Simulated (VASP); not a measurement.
A run of VASP 6.6.1 is set up as follows.

The input POSCAR:

```
Si2Mo
1.0
    4.5839769341      0.0000000000      0.0000000000
   -2.2919884671      3.9698404753      0.0000000000
    0.0000000000      0.0000000000      6.5768413691
Si Mo
6 3
Direct
    0.1638603720      0.8361396280      0.8903515856
    0.3277207440      0.1638603720      0.2236849189
    0.8361396280      0.6722792560      0.5570182522
    0.8361396280      0.1638603720      0.8903515856
    0.6722792560      0.8361396280      0.2236849189
    0.1638603720      0.3277207440      0.5570182522
    0.5000000000      0.0000000000      0.5000000000
    0.0000000000      0.5000000000      0.1666666667
    0.5000000000      0.5000000000      0.8333333333
```

File INCAR.step1:

```
SYSTEM = Si2Mo
PREC = Accurate
ENCUT = 550
ISMEAR = 0
SIGMA = 0.03
LREAL = .FALSE.
LASPH = .TRUE.
NELM = 120
NBANDS = 43
GGA = PE
ALGO = Normal
EDIFF = 1E-5
LWAVE = .TRUE.
LCHARG = .FALSE.
GGA_COMPAT = .FALSE.
```

File INCAR.step2:

```
SYSTEM = Si2Mo
PREC = Accurate
ENCUT = 550
EDIFF = 1E-6
ISMEAR = 0
SIGMA = 0.03
LREAL = .FALSE.
LASPH = .TRUE.
NELM = 120
ALGO = Normal
ISIF = 2
LWAVE = .FALSE.
LCHARG = .FALSE.
METAGGA = R2SCAN
LMIXTAU = .TRUE.
NBANDS = 43
ISTART = 1
GGA_COMPAT = .FALSE.
```

File KPOINTS:

```
Automatic mesh
0
G
  12 12 6
  0 0 0
```

Potentials or basis: VASP PAW PBE potentials, release 64 (Si, Mo_sv).

Launch:

```console
$ cat potpaw_PBE.64/Si/POTCAR potpaw_PBE.64/Mo_sv/POTCAR > POTCAR
$ cp INCAR.step1 INCAR
$ mpirun -np 1 vasp_std > vasp.out
$ cp INCAR.step2 INCAR
$ mpirun -np 1 vasp_std > vasp.out
```

Task: Estimate the largest force.

Result: 5.918 eV/Å.

Task: Predict the pressure.

Result: 12.7 GPa.

Forces on the atoms (eV/Å):
```
Si   0.277  1.616 -2.959
Si  -1.261  1.048 -2.959
Si   1.538  0.568 -2.959
Si  -0.277 -1.616 -2.959
Si   1.261 -1.048 -2.959
Si  -1.538 -0.568 -2.959
Mo   0.000  0.000  5.918
Mo   0.000  0.000  5.918
Mo   0.000  0.000  5.918
```

Caveat: the cell differs from its parent crystal (all Si atoms moved +0.375 Å, as atom 1 along Cartesian [0 0 1]); the stress differs along the axes, from 5 to 27 GPa; the PAW data sets were made with another functional, which shifts forces and pressure a little.

Cost: the r2SCAN single point behind this (9 atoms in its input) took 62 min of wall time on one MPI rank of AMD EPYC 9755. The host was shared, so the time is rough.
